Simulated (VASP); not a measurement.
# TiC in VASP: further runs

The runs below take TiC through relaxation of the atoms, with PBE.

Program: VASP 6.6.1. These are calculated values, not measurements. Logs are shortened: lines on timing, memory, paths and dates and some standing lists are left out, and cuts for length are marked.

## (1) The cell of the first run

The structure is tetragonal, space group I4/mmm (No. 139). Conventional cell: a = 3.060 Å, b = 3.060 Å, c = 4.458 Å, α = 90.00°, β = 90.00°, γ = 90.00°. Within 2.9 Å of Ti (site symmetry 4/mmm) lie 6 C at 2.16 to 2.23 Å. Within 2.9 Å of C (site symmetry 4/mmm) lie 6 Ti at 2.16 to 2.23 Å.

## (2) Relaxation of the atoms, PBE (z stretched by +3 %)

Contents of INCAR:

```
  PREC = Accurate
  ENCUT = 520
  EDIFF = 1E-6
  ISMEAR = -1
  SIGMA = 0.05
  LREAL = False
  LASPH = True
  NELM = 80
  ALGO = Normal
  ISIF = 2
  LWAVE = False
  LCHARG = False
  GGA = PE
  IBRION = 2
  NSW = 80
  EDIFFG = -0.02
```

Contents of KPOINTS:

```
regular mesh
0
Gamma
  18 18 18
```

Contents of POSCAR:

```
TiC
1.0
    0.0000000000      2.1640000000      2.2289200000
    2.1640000000      0.0000000000      2.2289200000
    2.1640000000      2.1640000000      0.0000000000
Ti C
1 1
Direct
    0.0000000000      0.0000000000      0.0000000000
    0.5000000000      0.5000000000      0.5000000000
```

Potentials or basis: VASP PAW PBE potentials, release 64 (Ti_sv, C).

Run with:

```bash
cat potpaw_PBE.64/Ti_sv/POTCAR potpaw_PBE.64/C/POTCAR > POTCAR
mpirun -np 1 vasp_std > vasp.out
```

OUTCAR:

```text
PREC = Accurate
   ENCUT = 520
   EDIFF = 1E-6
   ISMEAR = -1
   LREAL = False
   LASPH = True
   NELM = 80
   ISIF = 2
   GGA = PE
   IBRION = 2
   NSW = 80
   EDIFFG = -0.02

 ion  position               nearest neighbor table
   1  0.000  0.000  0.000-   2 2.16   2 2.16   2 2.16   2 2.16   2 2.23   2 2.23
   2  0.500  0.500  0.500-   1 2.16   1 2.16   1 2.16   1 2.16   1 2.23   1 2.23

  LATTYP: Found a body centered tetragonal cell.
 ALAT       =     3.0603581490
 C/A-ratio  =     1.4566399692

  Lattice vectors:

 A1 = (  -2.1640000000,   0.0000000000,   2.2289200000)
 A2 = (   2.1640000000,   0.0000000000,   2.2289200000)
 A3 = (   0.0000000000,   2.1640000000,  -2.2289200000)

Analysis of symmetry for initial positions (statically):
=====================================================================
 Subroutine PRICEL returns:
 Original cell was already a primitive cell.

 Routine SETGRP: Setting up the symmetry group for a
 body centered tetragonal supercell.

 Subroutine GETGRP returns: Found 16 space group operations
 (whereof 16 operations were pure point group operations)
 out of a pool of 16 trial point group operations.

The static configuration has the point symmetry D_4h.

Analysis of symmetry for dynamics (positions and initial velocities):
=====================================================================
 Subroutine PRICEL returns:
 Original cell was already a primitive cell.

 Routine SETGRP: Setting up the symmetry group for a
 body centered tetragonal supercell.

 Subroutine GETGRP returns: Found 16 space group operations
 (whereof 16 operations were pure point group operations)
 out of a pool of 16 trial point group operations.

The dynamic configuration has the point symmetry D_4h.

 Subroutine INISYM returns: Found 16 space group operations
 (whereof 16 operations are pure point group operations),
 and found     1 'primitive' translations

----------------------------------------------------------------------------------------

                                     Primitive cell

  volume of cell :      20.8756

  direct lattice vectors                    reciprocal lattice vectors
     0.000000000  2.164000000  2.228920000    -0.231053604  0.231053604  0.224323888
     2.164000000  0.000000000  2.228920000     0.231053604 -0.231053604  0.224323888
     2.164000000  2.164000000  0.000000000     0.231053604  0.231053604 -0.224323888

  length of vectors
     3.106602705  3.106602705  3.060358149     0.396349269  0.396349269  0.396349269

  position of ions in fractional coordinates (direct lattice)
     0.000000000  0.000000000  0.000000000
     0.500000000  0.500000000  0.500000000

  ion indices of the primitive-cell ions
   primitive index   ion index
                 1           1
                 2           2

----------------------------------------------------------------------------------------

 KPOINTS: regular mesh

Automatic generation of k-mesh.
 Grid dimensions read from file:
 generate k-points for:   18   18   18

 Generating k-lattice:

  Cartesian coordinates                     Fractional coordinates (reciprocal lattice)
    -0.012836311  0.012836311  0.012462438     0.055555556  0.000000000  0.000000000
     0.012836311 -0.012836311  0.012462438     0.000000000  0.055555556  0.000000000
     0.012836311  0.012836311 -0.012462438     0.000000000  0.000000000  0.055555556

  Length of vectors
     0.022019404  0.022019404  0.022019404

  Shift w.r.t. Gamma in fractional coordinates (k-lattice)
     0.000000000  0.000000000  0.000000000

 Subroutine IBZKPT returns following result:
 ===========================================

 Found    480 irreducible k-points:

 Following reciprocal coordinates:
            Coordinates               Weight
  0.000000  0.000000  0.000000      1.000000
  0.055556  0.000000  0.000000      8.000000
  0.111111  0.000000  0.000000      8.000000
  0.166667  0.000000  0.000000      8.000000
  0.222222 -0.000000  0.000000      8.000000
  0.277778  0.000000  0.000000      8.000000
[... 16 lines left out ...]
 -0.277778  0.055556  0.000000      8.000000
 -0.222222  0.055556  0.000000      8.000000
 [... further k-points ...]
   k-points           NKPTS =    480   k-points in BZ     NKDIM =    480   number of bands    NBANDS=     12
   number of dos      NEDOS =    301   number of ions     NIONS =      2
   total plane-waves  NPLWV =  13824
   dimension x,y,z NGX =    24 NGY =   24 NGZ =   24
   dimension x,y,z NGXF=    48 NGYF=   48 NGZF=   48
   ions per type =               1   1
   NGX,Y,Z   is equivalent  to a cutoff of  12.84, 12.84, 13.04 a.u.
   NGXF,Y,Z  is equivalent  to a cutoff of  25.69, 25.69, 26.07 a.u.
 SYSTEM =  unknown system
   PREC   = accura    normal or accurate (medium, high low for compatibility)
   ISTART =      0    job   : 0-new  1-cont  2-samecut
   ICHARG =      2    charge: 1-file 2-atom 10-const
   ISPIN  =      1    spin polarized calculation?
   LNONCOLLINEAR =      F non collinear calculations
   LSORBIT =      F    spin-orbit coupling
   LASPH  =      T    aspherical Exc in radial PAW
   ENCUT  =  520.0 eV  38.22 Ry    6.18 a.u.   5.78  5.78  5.69*2*pi/ulx,y,z
   NELM   =     80;   NELMIN=  2; NELMDL= -5     # of ELM steps
   EDIFF  = 0.1E-05   stopping-criterion for ELM
   LREAL  =      F    real-space projection
   EDIFFG = -.2E-01   stopping-criterion for IOM
   NSW    =     80    number of steps for IOM
   IBRION =      2    ionic relax: 0-MD 1-quasi-New 2-CG
   NFREE  =      1    steps in history (QN), initial steepest desc. (CG)
   ISIF   =      2    stress and relaxation
   ISYM   =      2    0-nonsym 1-usesym 2-fastsym
   POTIM  = 0.5000    time-step for ionic-motion
   TEBEG  =    0.0;   TEEND  =   0.0 temperature during run
   PSTRESS=    0.0 pullay stress
   NELECT =      16.0000    total number of electrons
   NUPDOWN=      -1.0000    fix difference up-down
   EMIN   =  10.00;   EMAX   =-10.00  energy-range for DOS
   EFERMI =   0.00;   METHOD = LEGACY
   ISMEAR =    -1;   SIGMA  =   0.05  broadening in eV -4-tet -1-fermi 0-gaus
   EFERMI_NEDOS =   21; number of points for ismear=-14 and -15
   IALGO  =     38    algorithm
   IMIX   =      4    mixing-type and parameters
     AMIX     =   0.40;   BMIX     =  1.00
     AMIX_MAG =   1.60;   BMIX_MAG =  1.00
  volume/ion in A,a.u.               =      10.44        70.44
  Fermi-wavevector in a.u.,A,eV,Ry     =   1.498196  2.831179 30.539499  2.244590
  Thomas-Fermi vector in A             =   2.609986
   LORBIT       =      0    0 simple, 1 ext, 2 COOP (PROOUT), +10 PAW based schemes
   GGA     = PE    functional components
   LHFCALC =     F    Hartree Fock is set to
   AEXX    =    0.0000 exact exchange contribution
   IVDW    =     0    specifies the selected vdW correction
   LEPSILON=     F    determine dielectric tensor
   LRPA    =     F    only Hartree local field effects (RPA)
 conjugate gradient relaxation of ions
 non-spin polarized calculation
  energy-cutoff  :      520.00
  volume of cell :       20.88
 maximum number of plane-waves:       580
   NGX = 11   NGY = 11   NGZ = 11

 number of electron      15.9999999 magnetization

 Free energy of the ion-electron system (eV)
  ---------------------------------------------------
  ext. energy  EPLUGINS =         0.00000000
  ---------------------------------------------------
  free energy    TOTEN  =       -18.68823258 eV

  energy without entropy =      -18.68565616  energy(sigma->0) =      -18.68694437

 E-fermi :   9.1047     XC(G=0): -12.5560

 val. band max:        9.1024517059   @ k =   0.1111   0.0556   0.0000
 cond. band min:       9.1271112399   @ k =   0.3889   0.0556   0.3333
 fundamental gap:      0.0246595341
 Fermi energy:         9.1046513453

 k-point     1 :       0.0000    0.0000    0.0000
  band No.  band energies     occupation
      1     -47.5695      2.00000
      2     -23.6394      2.00000
      3     -23.5911      2.00000
      4     -23.5911      2.00000
      5      -3.1730      2.00000
      6       9.6423      0.00004
      7       9.8513      0.00000
      8       9.8513      0.00000
      9      10.6240      0.00000
     10      10.6747      0.00000
     11      10.7726      0.00000
     12      10.7726      0.00000

 k-point     2 :       0.0556    0.0000    0.0000
  band No.  band energies     occupation
      1     -47.5676      2.00000
      2     -23.6455      2.00000
      3     -23.6008      2.00000
      4     -23.5922      2.00000
      5      -3.1052      2.00000
      6       9.3998      0.00545
      7       9.5726      0.00017
      8       9.7151      0.00001
      9      10.0830      0.00000
     10      10.1660      0.00000
     11      10.9330      0.00000
     12      11.5124      0.00000

 k-point     3 :       0.1111    0.0000    0.0000
  band No.  band energies     occupation
      1     -47.5620      2.00000
      2     -23.6717      2.00000
      3     -23.6194      2.00000
      4     -23.5951      2.00000
      5      -2.9055      2.00000
      6       8.6911      1.99949
      7       8.9300      1.94101
      8       9.0628      1.39585
      9      10.1015      0.00000
     10      10.1746      0.00000
     11      11.2145      0.00000
     12      12.4076      0.00000
[... 286 lines left out ...]
 k-point    23 :      -0.2778    0.0556    0.0000
  band No.  band energies     occupation
      1     -47.5266      2.00000
      2     -23.8993      2.00000
      3     -23.6762      2.00000
      4     -23.6073      2.00000
      5      -1.3947      2.00000
      6       5.5955      2.00000
      7       6.9653      2.00000
      8       7.0750      2.00000
      9      10.9410      0.00000
     10      11.2613      0.00000
     11      12.2120      0.00000
     12      14.7113      0.00000

 k-point    24 :      -0.2222    0.0556    0.0000
  band No.  band energies     occupation
      1     -47.5376      2.00000
      2     -23.8237      2.00000
      3     -23.6675      2.00000
      4     -23.6010      2.00000
      5      -1.9246      2.00000
      6       6.4937      2.00000
      7       7.4000      2.00000
      8       7.5432      2.00000
      9      10.6107      0.00000
     10      10.9448      0.00000
     11      11.9398      0.00000
     12      13.9351      0.00000

 [... further k-points ...]

------------------------ aborting loop because EDIFF is reached ----------------------------------------

  FORCE on cell =-STRESS in cart. coord.  units (eV):
  Direction    XX          YY          ZZ          XY          YZ          ZX
  --------------------------------------------------------------------------------------
  -------------------------------------------------------------------------------------
  Total       -0.3057296     -0.3057296     -1.5725572      0.0000000     -0.0000000      0.0000000
  in kB      -23.4643773    -23.4643773   -120.6918805      0.0000000     -0.0000000      0.0000000
  external PRESSURE =     -55.8735450 kB  Pullay stress =       0.0000000 kB

 VOLUME and BASIS-vectors are now :
 -----------------------------------------------------------------------------
  energy-cutoff  :      520.00
  volume of cell :       20.88
      direct lattice vectors                 reciprocal lattice vectors
     0.000000000  2.164000000  2.228920000    -0.231053604  0.231053604  0.224323888
     2.164000000  0.000000000  2.228920000     0.231053604 -0.231053604  0.224323888
     2.164000000  2.164000000  0.000000000     0.231053604  0.231053604 -0.224323888

 POSITION                                       TOTAL-FORCE (eV/Angst)
 -----------------------------------------------------------------------------------
      0.00000      0.00000      0.00000         0.000000      0.000000     -0.000000
      2.16400      2.16400      2.22892        -0.000000     -0.000000      0.000000
 -----------------------------------------------------------------------------------
    total drift:                                0.000000     -0.000000     -0.000000

  FREE ENERGIE OF THE ION-ELECTRON SYSTEM (eV)
  ---------------------------------------------------
  free  energy   TOTEN  =       -18.6882325818 eV

  energy  without entropy=      -18.6856561617  energy(sigma->0) =      -18.68694437

 reached required accuracy - stopping structural energy minimisation
```

Wall time 83 s (1 thread of Intel Xeon 8481C, shared host); peak memory 0.26 GiB.

What came out:

| Quantity | Value |
| --- | --- |
| Free energy | -18.6882 eV |
| Pressure after relaxing | -5.6 GPa |
| Band gap on the k mesh | zero (bands 8 and 9 overlap by 1.25 eV) |

Final structure:
```xyz
2
Lattice="0.0000 2.1640 2.2289 2.1640 0.0000 2.2289 2.1640 2.1640 0.0000" Properties=species:S:1:pos:R:3 pbc="T T T"
Ti    0.0000    0.0000    0.0000
C     2.1640    2.1640    2.2289
```

Caveat: the cell differs from its parent crystal (z stretched by +3 %).

## (3) Relaxation of the atoms, PBE

This run uses another cell than the first one, of 10.13 Å³/atom.

Contents of INCAR:

```
PREC     = Accurate       # precision mode
ENCUT    = 520            # plane-wave cutoff, eV
EDIFF    = 1E-7           # SCF threshold, eV
ISMEAR   = -1             # smearing method
SIGMA    = 0.05           # smearing width, eV
LREAL    = F              # projectors in reciprocal space
LASPH    = T              # aspherical terms in the spheres
NELM     = 60             # most SCF steps
ALGO     = Normal         # electronic algorithm
ISIF     = 2              # what is computed and relaxed
LWAVE    = F              # write WAVECAR
LCHARG   = F              # write CHGCAR
GGA      = PE             # functional
IBRION   = 2              # ionic algorithm
NSW      = 80             # ionic steps
EDIFFG   = -0.02          # ionic threshold
```

Contents of KPOINTS:

```
Automatic mesh
0
Gamma
  18 18 18
```

Contents of POSCAR:

```
TiC
1.0
    0.0000000000      2.1640000000      2.1640000000
    2.1640000000      0.0000000000      2.1640000000
    2.1640000000      2.1640000000      0.0000000000
Ti C
1 1
Direct
    0.0000000000      0.0000000000      0.0000000000
    0.5000000000      0.5000000000      0.5000000000
```

Potentials or basis: VASP PAW PBE potentials, release 64 (Ti_sv, C).

Run with:

```bash
cat potpaw_PBE.64/Ti_sv/POTCAR potpaw_PBE.64/C/POTCAR > POTCAR
mpirun -np 1 vasp_std > vasp.out
```

Wall time 16 s (1 thread of Intel Xeon 6975P-C (Granite Rapids), shared host); peak memory 0.17 GiB.

Results (log left out):

| Property | Result |
| --- | --- |
| Free energy | -18.7102 eV |
| Pressure after relaxing | 1.1 GPa |
| Band gap on the k mesh | zero (bands 8 and 9 overlap by 1.10 eV) |

Final structure:
```xyz
2
Lattice="0.0000 2.1640 2.1640 2.1640 0.0000 2.1640 2.1640 2.1640 0.0000" Properties=species:S:1:pos:R:3 pbc="T T T"
Ti    0.0000    0.0000    0.0000
C     2.1640    2.1640    2.1640
```

Levels at points of the mesh, in eV from the Fermi level:
| k point | band 5 | band 6 | band 7 | band 8 | band 9 | band 10 | band 11 | band 12 |
| --- | --- | --- | --- | --- | --- | --- | --- | --- |
| (0.00, 0.00, 0.00) | -12.41 | 0.69 | 0.69 | 0.69 | 1.67 | 1.67 | 1.67 | 1.71 |
| (0.50, 0.00, 0.00) | -8.93 | -5.85 | -2.91 | -2.91 | 2.92 | 2.92 | 4.10 | 8.17 |
| (0.50, 0.50, 0.00) | -10.13 | -3.44 | -1.63 | -0.04 | -0.04 | 2.71 | 3.52 | 3.52 |

Caveat: the relaxation stopped at its first step, so nothing moved.

(Continued in part 2 of 2.)

The gap in the log of VASP goes by the Fermi energy; the results here count the filled bands.